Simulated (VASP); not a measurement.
# TiSn in VASP: further runs

TiSn is run at these levels: PBE; tasks: single point.

All numbers are computed with VASP 6.6.1; they aren't measurements. Logs are shortened: lines on timing, memory, paths and dates and some standing lists are left out, and cuts for length are marked.

## 1. The cell of the first run

It takes space group Fm-3m (No. 225, cubic). The conventional cell has a = 5.638 Å, b = 5.638 Å, c = 5.638 Å, α = 90.00°, β = 90.00°, γ = 90.00°. Within 3.7 Å of Ti (site symmetry m-3m) lie 6 Sn at 2.82 Å. Sn (site symmetry m-3m) has 6 Ti at 2.82 Å within 3.7 Å.

## 2. Single point, PBE

The input, INCAR:

```
ALGO = Normal ; EDIFF = 1E-6
ENCUT = 520 ; GGA = PE
ISIF = 2 ; ISMEAR = -1
LASPH = True ; LCHARG = False
LREAL = False ; LWAVE = False
NBANDS = 20 ; NELM = 60
PREC = Accurate ; SIGMA = 0.05
```

The input, KPOINTS:

```
k-points
0
Gamma
  8 8 8
```

The input, POSCAR:

```
TiSn
1.0
    0.0000000000      2.8190972293      2.8190972293
    2.8190972293      0.0000000000      2.8190972293
    2.8190972293      2.8190972293      0.0000000000
Ti Sn
1 1
Direct
    0.0000000000      0.0000000000      0.0000000000
    0.5000000000      0.5000000000      0.5000000000
```

Potentials or basis: VASP PAW PBE potentials, release 64 (Ti_sv, Sn_d).

Launch:

```bash
cat potpaw_PBE.64/Ti_sv/POTCAR potpaw_PBE.64/Sn_d/POTCAR > POTCAR
mpirun -np 1 vasp_std > vasp.out
```

OUTCAR:

```text
EDIFF = 1E-6
   ENCUT = 520
   GGA = PE
   ISIF = 2
   ISMEAR = -1
   LASPH = True
   LREAL = False
   NELM = 60
   PREC = Accurate

 ion  position               nearest neighbor table
   1  0.000  0.000  0.000-   2 2.82   2 2.82   2 2.82   2 2.82   2 2.82   2 2.82
   2  0.500  0.500  0.500-   1 2.82   1 2.82   1 2.82   1 2.82   1 2.82   1 2.82

  LATTYP: Found a face centered cubic cell.
 ALAT       =     5.6381944586

  Lattice vectors:

 A1 = (   0.0000000000,   2.8190972293,   2.8190972293)
 A2 = (   2.8190972293,   0.0000000000,   2.8190972293)
 A3 = (   2.8190972293,   2.8190972293,   0.0000000000)

Analysis of symmetry for initial positions (statically):
=====================================================================
 Subroutine PRICEL returns:
 Original cell was already a primitive cell.

 Routine SETGRP: Setting up the symmetry group for a
 face centered cubic supercell.

 Subroutine GETGRP returns: Found 48 space group operations
 (whereof 48 operations were pure point group operations)
 out of a pool of 48 trial point group operations.

The static configuration has the point symmetry O_h .

Analysis of symmetry for dynamics (positions and initial velocities):
=====================================================================
 Subroutine PRICEL returns:
 Original cell was already a primitive cell.

 Routine SETGRP: Setting up the symmetry group for a
 face centered cubic supercell.

 Subroutine GETGRP returns: Found 48 space group operations
 (whereof 48 operations were pure point group operations)
 out of a pool of 48 trial point group operations.

The dynamic configuration has the point symmetry O_h .

 Subroutine INISYM returns: Found 48 space group operations
 (whereof 48 operations are pure point group operations),
 and found     1 'primitive' translations

----------------------------------------------------------------------------------------

                                     Primitive cell

  volume of cell :      44.8085

  direct lattice vectors                    reciprocal lattice vectors
     0.000000000  2.819097229  2.819097229    -0.177361744  0.177361744  0.177361744
     2.819097229  0.000000000  2.819097229     0.177361744 -0.177361744  0.177361744
     2.819097229  2.819097229  0.000000000     0.177361744  0.177361744 -0.177361744

  length of vectors
     3.986805535  3.986805535  3.986805535     0.307199551  0.307199551  0.307199551

  position of ions in fractional coordinates (direct lattice)
     0.000000000  0.000000000  0.000000000
     0.500000000  0.500000000  0.500000000

  ion indices of the primitive-cell ions
   primitive index   ion index
                 1           1
                 2           2

----------------------------------------------------------------------------------------

 KPOINTS: k-points

Automatic generation of k-mesh.
 Grid dimensions read from file:
 generate k-points for:    8    8    8

 Generating k-lattice:

  Cartesian coordinates                     Fractional coordinates (reciprocal lattice)
    -0.022170218  0.022170218  0.022170218     0.125000000  0.000000000  0.000000000
     0.022170218 -0.022170218  0.022170218     0.000000000  0.125000000  0.000000000
     0.022170218  0.022170218 -0.022170218     0.000000000  0.000000000  0.125000000

  Length of vectors
     0.038399944  0.038399944  0.038399944

  Shift w.r.t. Gamma in fractional coordinates (k-lattice)
     0.000000000  0.000000000  0.000000000

 Subroutine IBZKPT returns following result:
 ===========================================

 Found     29 irreducible k-points:

 Following reciprocal coordinates:
            Coordinates               Weight
  0.000000  0.000000  0.000000      1.000000
  0.125000  0.000000  0.000000      8.000000
  0.250000  0.000000  0.000000      8.000000
  0.375000  0.000000  0.000000      8.000000
  0.500000  0.000000  0.000000      4.000000
  0.125000  0.125000  0.000000      6.000000
[... 16 lines left out ...]
  0.500000  0.250000  0.125000     48.000000
 -0.375000  0.250000  0.125000     24.000000
 [... further k-points ...]
   k-points           NKPTS =     29   k-points in BZ     NKDIM =     29   number of bands    NBANDS=     20
   number of dos      NEDOS =    301   number of ions     NIONS =      2
   total plane-waves  NPLWV =  27000
   dimension x,y,z NGX =    30 NGY =   30 NGZ =   30
   dimension x,y,z NGXF=    60 NGYF=   60 NGZF=   60
   ions per type =               1   1
   NGX,Y,Z   is equivalent  to a cutoff of  12.51, 12.51, 12.51 a.u.
   NGXF,Y,Z  is equivalent  to a cutoff of  25.02, 25.02, 25.02 a.u.
 SYSTEM =  unknown system
   PREC   = accura    normal or accurate (medium, high low for compatibility)
   ISTART =      0    job   : 0-new  1-cont  2-samecut
   ICHARG =      2    charge: 1-file 2-atom 10-const
   ISPIN  =      1    spin polarized calculation?
   LNONCOLLINEAR =      F non collinear calculations
   LSORBIT =      F    spin-orbit coupling
   LASPH  =      T    aspherical Exc in radial PAW
   ENCUT  =  520.0 eV  38.22 Ry    6.18 a.u.   7.41  7.41  7.41*2*pi/ulx,y,z
   NELM   =     60;   NELMIN=  2; NELMDL= -5     # of ELM steps
   EDIFF  = 0.1E-05   stopping-criterion for ELM
   LREAL  =      F    real-space projection
   EDIFFG = 0.1E-04   stopping-criterion for IOM
   NSW    =      0    number of steps for IOM
   IBRION =     -1    ionic relax: 0-MD 1-quasi-New 2-CG
   NFREE  =      0    steps in history (QN), initial steepest desc. (CG)
   ISIF   =      2    stress and relaxation
   ISYM   =      2    0-nonsym 1-usesym 2-fastsym
   POTIM  = 0.5000    time-step for ionic-motion
   TEBEG  =    0.0;   TEEND  =   0.0 temperature during run
   PSTRESS=    0.0 pullay stress
   NELECT =      26.0000    total number of electrons
   NUPDOWN=      -1.0000    fix difference up-down
   EMIN   =  10.00;   EMAX   =-10.00  energy-range for DOS
   EFERMI =   0.00;   METHOD = LEGACY
   ISMEAR =    -1;   SIGMA  =   0.05  broadening in eV -4-tet -1-fermi 0-gaus
   EFERMI_NEDOS =   21; number of points for ismear=-14 and -15
   IALGO  =     38    algorithm
   IMIX   =      4    mixing-type and parameters
     AMIX     =   0.40;   BMIX     =  1.00
     AMIX_MAG =   1.60;   BMIX_MAG =  1.00
  volume/ion in A,a.u.               =      22.40       151.19
  Fermi-wavevector in a.u.,A,eV,Ry     =   1.365461  2.580347 25.367833  1.864483
  Thomas-Fermi vector in A             =   2.491687
   LORBIT       =      0    0 simple, 1 ext, 2 COOP (PROOUT), +10 PAW based schemes
   GGA     = PE    functional components
[... 5 lines left out ...]
 non-spin polarized calculation
  energy-cutoff  :      520.00
  volume of cell :       44.81
 maximum number of plane-waves:      1243
 NGX is ok and might be reduce to    30
   NGX = 15   NGY = 15   NGZ = 15

 number of electron      26.0000011 magnetization

 Free energy of the ion-electron system (eV)
  ---------------------------------------------------
  ext. energy  EPLUGINS =         0.00000000
  ---------------------------------------------------
  free energy    TOTEN  =       -11.80280102 eV

  energy without entropy =      -11.79514013  energy(sigma->0) =      -11.79897058

 E-fermi :   7.9653     XC(G=0): -10.7301

 val. band max:        7.9529837634   @ k =   0.1250   0.1250   0.0000
 cond. band min:       8.0755362091   @ k =   0.0000   0.0000   0.0000
 fundamental gap:      0.1225524457
 Fermi energy:         7.9653127798

 k-point     1 :       0.0000    0.0000    0.0000
  band No.  band energies     occupation
      1     -49.3910      2.00000
      2     -25.6508      2.00000
      3     -25.6508      2.00000
      4     -25.6508      2.00000
      5     -12.8978      2.00000
      6     -12.8978      2.00000
[... 12 lines left out ...]
     19      15.7932      0.00000
     20      16.2093      0.00000

 k-point     2 :       0.1250    0.0000    0.0000
  band No.  band energies     occupation
      1     -49.3908      2.00000
      2     -25.6550      2.00000
      3     -25.6518      2.00000
      4     -25.6518      2.00000
      5     -12.8938      2.00000
      6     -12.8938      2.00000
[... 12 lines left out ...]
     19      15.5260      0.00000
     20      16.9203      0.00000

 k-point     3 :       0.2500    0.0000    0.0000
  band No.  band energies     occupation
      1     -49.3901      2.00000
      2     -25.6654      2.00000
      3     -25.6545      2.00000
      4     -25.6545      2.00000
      5     -12.8847      2.00000
      6     -12.8847      2.00000
[... 12 lines left out ...]
     19      14.5429      0.00000
     20      16.6636      0.00000

 k-point     4 :       0.3750    0.0000    0.0000
  band No.  band energies     occupation
      1     -49.3894      2.00000
      2     -25.6757      2.00000
      3     -25.6572      2.00000
      4     -25.6572      2.00000
      5     -12.8764      2.00000
      6     -12.8764      2.00000
[... 12 lines left out ...]
     19      13.5811      0.00000
     20      15.4107      0.00000

 k-point     5 :       0.5000    0.0000    0.0000
  band No.  band energies     occupation
      1     -49.3891      2.00000
      2     -25.6799      2.00000
      3     -25.6583      2.00000
      4     -25.6583      2.00000
      5     -12.8732      2.00000
      6     -12.8732      2.00000
[... 12 lines left out ...]
     19      14.0931      0.00000
     20      14.6682      0.00000

 k-point     6 :       0.1250    0.1250    0.0000
  band No.  band energies     occupation
      1     -49.3907      2.00000
      2     -25.6560      2.00000
      3     -25.6523      2.00000
      4     -25.6523      2.00000
      5     -12.8950      2.00000
      6     -12.8911      2.00000
[... 12 lines left out ...]
     19      15.6063      0.00000
     20      16.9276      0.00000

 k-point     7 :       0.2500    0.1250    0.0000
  band No.  band energies     occupation
      1     -49.3901      2.00000
      2     -25.6634      2.00000
      3     -25.6547      2.00000
      4     -25.6545      2.00000
      5     -12.8893      2.00000
      6     -12.8847      2.00000
[... 12 lines left out ...]
     19      15.4229      0.00000
     20      15.4990      0.00000
[... 277 lines left out ...]
 k-point    20 :      -0.3750    0.3750    0.0000
  band No.  band energies     occupation
      1     -49.3887      2.00000
      2     -25.6715      2.00000
      3     -25.6679      2.00000
      4     -25.6607      2.00000
      5     -12.8959      2.00000
      6     -12.8723      2.00000
[... 12 lines left out ...]
     19      13.6439      0.00000
     20      16.8702      0.00000

 k-point    21 :       0.5000    0.5000    0.0000
  band No.  band energies     occupation
      1     -49.3887      2.00000
      2     -25.6756      2.00000
      3     -25.6610      2.00000
      4     -25.6610      2.00000
      5     -12.9041      2.00000
      6     -12.8787      2.00000
[... 12 lines left out ...]
     19      12.3473      0.00000
     20      15.2462      0.00000

 k-point    22 :       0.3750    0.2500    0.1250
  band No.  band energies     occupation
      1     -49.3896      2.00000
      2     -25.6689      2.00000
      3     -25.6578      2.00000
      4     -25.6566      2.00000
      5     -12.8871      2.00000
      6     -12.8792      2.00000
[... 12 lines left out ...]
     19      14.7871      0.00000
     20      15.8131      0.00000

 k-point    23 :       0.5000    0.2500    0.1250
  band No.  band energies     occupation
      1     -49.3891      2.00000
      2     -25.6737      2.00000
      3     -25.6616      2.00000
      4     -25.6590      2.00000
      5     -12.8858      2.00000
      6     -12.8732      2.00000
[... 12 lines left out ...]
     19      14.9973      0.00000
     20      15.9092      0.00000

 k-point    24 :      -0.3750    0.2500    0.1250
  band No.  band energies     occupation
      1     -49.3889      2.00000
      2     -25.6755      2.00000
      3     -25.6634      2.00000
      4     -25.6600      2.00000
      5     -12.8853      2.00000
      6     -12.8709      2.00000
[... 12 lines left out ...]
     19      14.7750      0.00000
     20      15.9420      0.00000

 [... further k-points ...]
[... 5 lines left out ...]
  --------------------------------------------------------------------------------------
  -------------------------------------------------------------------------------------
  Total       -0.4355636     -0.4355636     -0.4355636      0.0000000      0.0000000     -0.0000000
  in kB      -15.5740639    -15.5740639    -15.5740639      0.0000000      0.0000000     -0.0000000
  external PRESSURE =     -15.5740639 kB  Pullay stress =       0.0000000 kB

 VOLUME and BASIS-vectors are now :
 -----------------------------------------------------------------------------
  energy-cutoff  :      520.00
  volume of cell :       44.81
      direct lattice vectors                 reciprocal lattice vectors
     0.000000000  2.819097229  2.819097229    -0.177361744  0.177361744  0.177361744
     2.819097229  0.000000000  2.819097229     0.177361744 -0.177361744  0.177361744
     2.819097229  2.819097229  0.000000000     0.177361744  0.177361744 -0.177361744

 POSITION                                       TOTAL-FORCE (eV/Angst)
 -----------------------------------------------------------------------------------
      0.00000      0.00000      0.00000        -0.000000     -0.000000     -0.000000
      2.81910      2.81910      2.81910         0.000000      0.000000      0.000000
 -----------------------------------------------------------------------------------
    total drift:                                0.000000      0.000000      0.000000

  FREE ENERGIE OF THE ION-ELECTRON SYSTEM (eV)
  ---------------------------------------------------
  free  energy   TOTEN  =       -11.8028010211 eV

  energy  without entropy=      -11.7951401299  energy(sigma->0) =      -11.79897058
```

Run time: 24 s. Hardware: 1 thread of Intel Xeon Platinum 8488C (Sapphire Rapids), shared host; peak memory 0.18 GiB.

What came out:

```
Free energy            : -11.8028 eV
Pressure               : -1.6 GPa
Band gap on the k mesh : zero (band 13 reaches 8.14 eV, above the bottom of band 14 at 7.82 eV)
```

Caveat: spin-orbit coupling is left out, which moves the levels of the heavy elements.

## 3. Single point, PBE (atoms moved at random)

The input, INCAR:

```
PREC = Accurate ; ENCUT = 520
EDIFF = 1E-6 ; ISMEAR = -1
SIGMA = 0.05 ; LREAL = False
LASPH = True ; NELM = 100
ALGO = Fast ; ISIF = 2
LWAVE = False ; LCHARG = False
GGA = PE ; NBANDS = 20
```

The input, KPOINTS:

```
regular mesh
0
Gamma
  8 8 8
```

The input, POSCAR:

```
TiSn
1.0
    0.0000000000      2.8005500000      2.8005500000
    2.8005500000      0.0000000000      2.8005500000
    2.8005500000      2.8005500000      0.0000000000
Ti Sn
1 1
Direct
    0.0089160000     -0.0072300000     -0.0059980000
    0.5031900000      0.4973620000      0.5021440000
```

Potentials or basis: VASP PAW PBE potentials, release 64 (Ti_sv, Sn_d).

Launch:

```bash
cat potpaw_PBE.64/Ti_sv/POTCAR potpaw_PBE.64/Sn_d/POTCAR > POTCAR
mpirun -np 1 vasp_std > vasp.out
```

Wall time 7 min (1 thread of Intel Xeon Platinum 8488C (Sapphire Rapids), shared host); peak memory 0.36 GiB.

Results (log left out):

```
Free energy            : -11.8021 eV
Pressure               : 0.0 GPa
Largest force          : 0.265 eV/Å
Band gap on the k mesh : zero (band 13 reaches 8.37 eV, above the bottom of band 14 at 8.03 eV)
```

Forces in eV/Å, atoms in the order of the input:
```
Ti   0.260  0.049 -0.023
Sn  -0.260 -0.049  0.023
```

Stress tensor (GPa, compression positive):
```
 0.10 -0.02  0.01
-0.02 -0.03  0.00
 0.01  0.00 -0.03
```

Levels at points of the mesh, in eV from the Fermi level:
| k point | band 9 | band 10 | band 11 | band 12 | band 13 | band 14 | band 15 | band 16 | band 17 | band 18 |
| --- | --- | --- | --- | --- | --- | --- | --- | --- | --- | --- |
| (0.00, 0.00, 0.00) | -20.81 | -9.67 | 0.10 | 0.10 | 0.11 | 0.44 | 0.45 | 3.34 | 3.34 | 3.34 |
| (0.50, 0.00, 0.00) | -20.78 | -7.04 | -4.61 | -1.44 | -1.44 | 0.97 | 0.97 | 1.43 | 5.30 | 6.26 |
| (0.00, 0.50, 0.00) | -20.78 | -7.04 | -4.61 | -1.44 | -1.44 | 0.97 | 0.97 | 1.43 | 5.30 | 6.27 |
| (0.00, 0.00, 0.50) | -20.78 | -7.04 | -4.61 | -1.44 | -1.44 | 0.97 | 0.97 | 1.43 | 5.31 | 6.27 |
| (0.50, 0.50, 0.50) | -20.78 | -7.04 | -4.61 | -1.44 | -1.44 | 0.97 | 0.97 | 1.43 | 5.31 | 6.27 |
| (0.50, 0.50, 0.00) | -20.76 | -6.95 | -3.37 | -0.98 | 0.18 | 0.19 | 0.86 | 1.30 | 1.30 | 2.05 |
| (0.00, 0.50, 0.50) | -20.76 | -6.95 | -3.36 | -0.97 | 0.18 | 0.18 | 0.86 | 1.30 | 1.30 | 2.04 |
| (0.50, 0.00, 0.50) | -20.76 | -6.95 | -3.37 | -0.98 | 0.18 | 0.19 | 0.86 | 1.30 | 1.30 | 2.05 |

Caveat: the cell differs from its parent crystal (atoms moved at random); spin-orbit coupling is left out, which moves the levels of the heavy elements.
